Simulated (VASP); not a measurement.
# WSe2 in VASP: a series of runs

The runs below take WSe2 through single point, with PBE+D3(BJ).

All numbers are computed with VASP 6.6.1; they aren't measurements. Logs are shortened: lines on timing, memory, paths and dates and some standing lists are left out, and cuts for length are marked.

### 1 The cell of the first run

The cell holds a slab with vacuum, 6 atoms: a = 3.286 Å, b = 3.286 Å, c = 24.237 Å, α = 90.00°, β = 90.00°, γ = 120.00°.

### 2 Single point, PBE+D3(BJ) (layers slid over each other)

File INCAR:

```
PREC = Accurate ; ENCUT = 400
EDIFF = 1E-6 ; ISMEAR = 0
SIGMA = 0.05 ; LREAL = F
LASPH = T ; NELM = 120
ALGO = Normal ; ISIF = 2
LWAVE = F ; LCHARG = F
LDIPOL = T ; IDIPOL = 3
DIPOL = 0.5 0.5 0.383 ; GGA = PE
IVDW = 12 ; NBANDS = 35
GGA_COMPAT = F ; NELMDL = -8
```

File KPOINTS:

```
Automatic mesh
0
Gamma
  9 9 1
```

File POSCAR:

```
WSe2
1.0
    3.2857533156      0.0000000000      0.0000000000
   -1.6428766578      2.8455458419      0.0000000000
    0.0000000000      0.0000000000     24.2374187520
W Se
2 4
Direct
    0.0000000000      0.0000000000      0.2551573149
    1.0000000000      1.0000000000      0.5100817125
    0.3333333333      0.6666666667      0.3246512946
    0.3333333333      0.6666666667      0.1856633351
    0.6666666667      0.3333333333      0.5795756923
    0.6666666667      0.3333333333      0.4405877328
```

Potentials or basis: VASP PAW PBE potentials, release 64 (W_sv, Se).

On the command line:

```bash
> cat potpaw_PBE.64/W_sv/POTCAR potpaw_PBE.64/Se/POTCAR > POTCAR
> mpirun -np 1 vasp_std > vasp.out
```

OUTCAR:

```text
PREC = Accurate
   ENCUT = 400
   EDIFF = 1E-6
   ISMEAR = 0
   LREAL = F
   LASPH = T
   NELM = 120
   ISIF = 2
   GGA = PE
   IVDW = 12
   NELMDL = -8
 IVDW          = 12

 ion  position               nearest neighbor table
   1  0.000  0.000  0.255-   3 2.54   3 2.54   3 2.54   4 2.54   4 2.54   4 2.54
   2  0.000  0.000  0.510-   6 2.54   6 2.54   6 2.54   5 2.54   5 2.54   5 2.54
   3  0.333  0.667  0.325-   1 2.54   1 2.54   1 2.54
   4  0.333  0.667  0.186-   1 2.54   1 2.54   1 2.54
   5  0.667  0.333  0.580-   2 2.54   2 2.54   2 2.54
   6  0.667  0.333  0.441-   2 2.54   2 2.54   2 2.54

  LATTYP: Found a hexagonal cell.
 ALAT       =     3.2857533156
 C/A-ratio  =     7.3765180840

  Lattice vectors:

 A1 = (   3.2857533156,   0.0000000000,   0.0000000000)
 A2 = (  -1.6428766578,   2.8455458419,   0.0000000000)
 A3 = (   0.0000000000,   0.0000000000,  24.2374187520)

Analysis of symmetry for initial positions (statically):
=====================================================================
 Subroutine PRICEL returns:
 Original cell was already a primitive cell.

 Routine SETGRP: Setting up the symmetry group for a
 hexagonal supercell.

 Subroutine GETGRP returns: Found 12 space group operations
 (whereof  6 operations were pure point group operations)
 out of a pool of 24 trial point group operations.

The static configuration has the point symmetry C_3v.
 The point group associated with its full space group is D_3d.

Analysis of symmetry for dynamics (positions and initial velocities):
=====================================================================
 Subroutine PRICEL returns:
 Original cell was already a primitive cell.

 Routine SETGRP: Setting up the symmetry group for a
 hexagonal supercell.

 Subroutine GETGRP returns: Found 12 space group operations
 (whereof  6 operations were pure point group operations)
 out of a pool of 24 trial point group operations.

The dynamic configuration has the point symmetry C_3v.
 The point group associated with its full space group is D_3d.

 Subroutine INISYM returns: Found 12 space group operations
 (whereof  6 operations are pure point group operations),
 and found     1 'primitive' translations

----------------------------------------------------------------------------------------

                                     Primitive cell

  volume of cell :     226.6141

  direct lattice vectors                    reciprocal lattice vectors
     3.285753316  0.000000000  0.000000000     0.304344211  0.175713212  0.000000000
    -1.642876658  2.845545842  0.000000000     0.000000000  0.351426424  0.000000000
     0.000000000  0.000000000 24.237418752     0.000000000  0.000000000  0.041258519

  length of vectors
     3.285753316  3.285753316 24.237418752     0.351426424  0.351426424  0.041258519

  position of ions in fractional coordinates (direct lattice)
     0.000000000  0.000000000  0.255157315
     0.000000000  0.000000000  0.510081713
     0.333333333  0.666666667  0.324651295
     0.333333333  0.666666667  0.185663335
     0.666666667  0.333333333  0.579575692
     0.666666667  0.333333333  0.440587733

  ion indices of the primitive-cell ions
   primitive index   ion index
                 1           1
                 2           2
                 3           3
                 4           4
                 5           5
                 6           6

----------------------------------------------------------------------------------------

 KPOINTS: Automatic mesh

Automatic generation of k-mesh.
 Grid dimensions read from file:
 generate k-points for:    9    9    1

 Generating k-lattice:

  Cartesian coordinates                     Fractional coordinates (reciprocal lattice)
     0.033816023  0.019523690  0.000000000     0.111111111  0.000000000  0.000000000
     0.000000000  0.039047380  0.000000000     0.000000000  0.111111111  0.000000000
     0.000000000  0.000000000  0.041258519     0.000000000  0.000000000  1.000000000

  Length of vectors
     0.039047380  0.039047380  0.041258519

  Shift w.r.t. Gamma in fractional coordinates (k-lattice)
     0.000000000  0.000000000  0.000000000

 Subroutine IBZKPT returns following result:
 ===========================================

 Found     12 irreducible k-points:

 Following reciprocal coordinates:
            Coordinates               Weight
  0.000000  0.000000  0.000000      1.000000
  0.111111 -0.000000  0.000000      6.000000
  0.222222 -0.000000  0.000000      6.000000
  0.333333  0.000000  0.000000      6.000000
  0.444444 -0.000000  0.000000      6.000000
  0.111111  0.111111  0.000000      6.000000
  0.222222  0.111111  0.000000     12.000000
  0.333333  0.111111  0.000000     12.000000
  0.444444  0.111111  0.000000      6.000000
  0.222222  0.222222  0.000000      6.000000
  0.333333  0.222222  0.000000     12.000000
  0.333333  0.333333  0.000000      2.000000
   k-points           NKPTS =     12   k-points in BZ     NKDIM =     12   number of bands    NBANDS=     35
   number of dos      NEDOS =    301   number of ions     NIONS =      6
   total plane-waves  NPLWV =  92160
   dimension x,y,z NGX =    24 NGY =   24 NGZ =  160
   dimension x,y,z NGXF=    48 NGYF=   48 NGZF=  320
   ions per type =               2   4
   NGX,Y,Z   is equivalent  to a cutoff of  12.14, 12.14, 10.97 a.u.
   NGXF,Y,Z  is equivalent  to a cutoff of  24.29, 24.29, 21.95 a.u.
 SYSTEM =  unknown system
   PREC   = accura    normal or accurate (medium, high low for compatibility)
   ISTART =      0    job   : 0-new  1-cont  2-samecut
   ICHARG =      2    charge: 1-file 2-atom 10-const
   ISPIN  =      1    spin polarized calculation?
   LNONCOLLINEAR =      F non collinear calculations
   LSORBIT =      F    spin-orbit coupling
   LASPH  =      T    aspherical Exc in radial PAW
   ENCUT  =  400.0 eV  29.40 Ry    5.42 a.u.   5.36  5.36 39.53*2*pi/ulx,y,z
   NELM   =    120;   NELMIN=  2; NELMDL= -8     # of ELM steps
   EDIFF  = 0.1E-05   stopping-criterion for ELM
   LREAL  =      F    real-space projection
   EDIFFG = 0.1E-04   stopping-criterion for IOM
   NSW    =      0    number of steps for IOM
   IBRION =     -1    ionic relax: 0-MD 1-quasi-New 2-CG
   NFREE  =      0    steps in history (QN), initial steepest desc. (CG)
   ISIF   =      2    stress and relaxation
   ISYM   =      2    0-nonsym 1-usesym 2-fastsym
   POTIM  = 0.5000    time-step for ionic-motion
   TEBEG  =    0.0;   TEEND  =   0.0 temperature during run
   PSTRESS=    0.0 pullay stress
   NELECT =      52.0000    total number of electrons
   NUPDOWN=      -1.0000    fix difference up-down
   EMIN   =  10.00;   EMAX   =-10.00  energy-range for DOS
   EFERMI =   0.00;   METHOD = LEGACY
   ISMEAR =     0;   SIGMA  =   0.05  broadening in eV -4-tet -1-fermi 0-gaus
   EFERMI_NEDOS =   21; number of points for ismear=-14 and -15
   IALGO  =     38    algorithm
   IMIX   =      4    mixing-type and parameters
     AMIX     =   0.40;   BMIX     =  1.00
     AMIX_MAG =   1.60;   BMIX_MAG =  1.00
  volume/ion in A,a.u.               =      37.77       254.88
  Fermi-wavevector in a.u.,A,eV,Ry     =   1.002260  1.893996 13.667388  1.004525
  Thomas-Fermi vector in A             =   2.134735
   LORBIT       =      0    0 simple, 1 ext, 2 COOP (PROOUT), +10 PAW based schemes
   GGA     = PE    functional components
   LHFCALC =     F    Hartree Fock is set to
   AEXX    =    0.0000 exact exchange contribution
   IVDW    =    12    specifies the selected vdW correction
   LEPSILON=     F    determine dielectric tensor
   LRPA    =     F    only Hartree local field effects (RPA)
 non-spin polarized calculation
 Gauss-broadening in eV      SIGMA  =   0.05
  energy-cutoff  :      400.00
  volume of cell :      226.61
 maximum number of plane-waves:      4183
 NGX is ok and might be reduce to    24
   NGX = 11   NGY = 11   NGZ = 79

 dipolmoment           0.000000      0.000000      0.000005 electrons x Angstroem

 number of electron      51.9999993 magnetization

 dipolmoment           0.000000      0.000000     -0.000002 electrons x Angstroem

 Free energy of the ion-electron system (eV)
  ---------------------------------------------------
  ext. energy  EPLUGINS =         0.00000000
  ---------------------------------------------------
  free energy    TOTEN  =       -43.04066476 eV

  energy without entropy =      -43.04066476  energy(sigma->0) =      -43.04066476

 E-fermi :   1.6681     XC(G=0):  -6.1542

 val. band max:        1.2140677824   @ k =   0.0000   0.0000   0.0000
 cond. band min:       2.4128823358   @ k =   0.2222   0.1111   0.0000
 fundamental gap:      1.1988145534
 Fermi energy:         1.6681079555

 k-point     1 :       0.0000    0.0000    0.0000
  band No.  band energies     occupation
      1     -73.1755      2.00000
      2     -73.1754      2.00000
      3     -37.4237      2.00000
      4     -37.4237      2.00000
      5     -37.2869      2.00000
      6     -37.2869      2.00000
[... 27 lines left out ...]
     34       4.0516      0.00000
     35       5.2317      0.00000

 k-point     2 :       0.1111   -0.0000    0.0000
  band No.  band energies     occupation
      1     -73.1742      2.00000
      2     -73.1742      2.00000
      3     -37.4184      2.00000
      4     -37.4184      2.00000
      5     -37.3146      2.00000
      6     -37.3146      2.00000
[... 27 lines left out ...]
     34       4.2357      0.00000
     35       5.6349      0.00000
[... 340 lines left out ...]
     34       5.5902      0.00000
     35       6.1660      0.00000

 k-point    12 :       0.3333    0.3333    0.0000
  band No.  band energies     occupation
      1     -73.1637      2.00000
      2     -73.1637      2.00000
      3     -37.4613      2.00000
      4     -37.4613      2.00000
      5     -37.4378      2.00000
      6     -37.4378      2.00000
[... 27 lines left out ...]
     34       5.8497      0.00000
     35       5.8497      0.00000

------------------------ aborting loop because EDIFF is reached ----------------------------------------

 vacuum level on the upper side and lower side of the slab       (xc-potential included)        -0.135        -0.136

 Edisp (eV)   -2.47245

 E8    (eV) :    -1.1374

  FORCE on cell =-STRESS in cart. coord.  units (eV):
  Direction    XX          YY          ZZ          XY          YZ          ZX
  --------------------------------------------------------------------------------------
  -------------------------------------------------------------------------------------
  Total       0.38823     0.38823     0.73246     0.00000     0.00000     0.00000
  in kB       2.74479     2.74479     5.17852     0.00000     0.00000     0.00000
  external pressure =        3.56 kB  Pullay stress =        0.00 kB

 VOLUME and BASIS-vectors are now :
 -----------------------------------------------------------------------------
  energy-cutoff  :      400.00
  volume of cell :      226.61
      direct lattice vectors                 reciprocal lattice vectors
     3.285753316  0.000000000  0.000000000     0.304344211  0.175713212  0.000000000
    -1.642876658  2.845545842  0.000000000     0.000000000  0.351426424  0.000000000
     0.000000000  0.000000000 24.237418752     0.000000000  0.000000000  0.041258519

 POSITION                                       TOTAL-FORCE (eV/Angst)
 -----------------------------------------------------------------------------------
      0.00000      0.00000      6.18435         0.000000     -0.000000      0.059013
      0.00000      0.00000     12.36306        -0.000000      0.000000     -0.059013
     -0.00000      1.89703      7.86871         0.000000     -0.000000     -0.229420
     -0.00000      1.89703      4.50000        -0.000000     -0.000000     -0.055216
      1.64288      0.94852     14.04742         0.000000      0.000000      0.055216
      1.64288      0.94852     10.67871        -0.000000      0.000000      0.229420
 -----------------------------------------------------------------------------------
    total drift:                                0.000000     -0.000000     -0.000088

  FREE ENERGIE OF THE ION-ELECTRON SYSTEM (eV)
  ---------------------------------------------------
  free  energy   TOTEN  =       -45.5131185259 eV

  energy  without entropy=      -45.5131185259  energy(sigma->0) =      -45.51311853

 vacuum level on the upper side and lower side of the slab         5.848         5.848
```

It took 2.6 min on 1 thread of Intel Xeon 8481C, shared host; peak memory 0.31 GiB.

What came out:

```yaml
Free_energy: -45.5131 eV
Largest_force: 0.229 eV/Å
Band_gap_on_the_k_mesh: 1.20 eV (least direct gap 1.64 eV)
Dispersion_energy_per_atom: -0.412 eV
```

Forces in eV/Å, atoms in the order of the input:
```
W    0.000  0.000  0.059
W    0.000  0.000 -0.059
Se   0.000  0.000 -0.229
Se   0.000  0.000 -0.055
Se   0.000  0.000  0.055
Se   0.000  0.000  0.229
```

Levels at points of the mesh, in eV from the valence-band top:
```csv
k point,band 24,band 25,band 26,band 27,band 28,band 29
"(0.00, 0.00, 0.00)",-1.53,-0.96,0.00,2.45,2.45,2.68
```

Caveat: the cell differs from its parent crystal (layers slid over each other); spin-orbit coupling is left out, which moves the levels of the heavy elements.

[end of part 1 of 2]
